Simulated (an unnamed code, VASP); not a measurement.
**Two plane-wave programs on Zr4Cl**

```
Zr Cl
1.0
     2.87616    1.66055    4.99802
    -2.87616    1.66055    4.99802
     0.00000   -3.32110    4.99802
Zr Cl
4 1
Cartesian
  0.0000 -1.6605 2.4990
  1.4381 0.8303 2.4990
  -1.4381 0.8303 2.4990
  0.0000 0.0000 0.0000
  0.0000 0.0000 7.4970
```

Alike in both runs: functional PBE; k mesh 6 × 6 × 6; occupations gaussian, width 0.1 eV; no spin polarisation.

The unnamed code relaxed the structure, and its values are those at the end. VASP's run is a single point on that final structure, the one shown.

```csv
,VASP,unnamed code
version,VASP 6.6.1,unnamed code
potentials or method,"VASP PAW PBE potentials, release 64 (Zr_sv, Cl)","scalar-relativistic, plane waves, PAW"
plane-wave cutoff (eV),520,420
valence electrons in the cell,55,55
```

```tsv
	VASP	unnamed code	unnamed code less VASP
gap on the k mesh at the Fermi level (eV)	none	none	-
pressure (GPa)	0.2	0.2	-0.04
```

A gap of «none» marks a metal or a gap that the smearing closes.

How long it took:

|  | unnamed code | VASP |
| --- | --- | --- |
| wall time | 31 s | not given |
| run on | 1 thread | 1 core |
| processor | Intel Xeon Platinum 8488C (Sapphire Rapids) | Intel Xeon Platinum 8488C (Sapphire Rapids) |
| launch command | `dft run input.yaml --threads 1 --pin off --max-ram 2560MiB --backend cpu --events-out ev --progress --plain --runs-dir out` | `mpirun -np 1 vasp_std > vasp.out` |

Each run was timed once on a shared host, so it is rough. The unnamed code's time covers its whole relaxation, of 6 steps. The unnamed code was a development build.
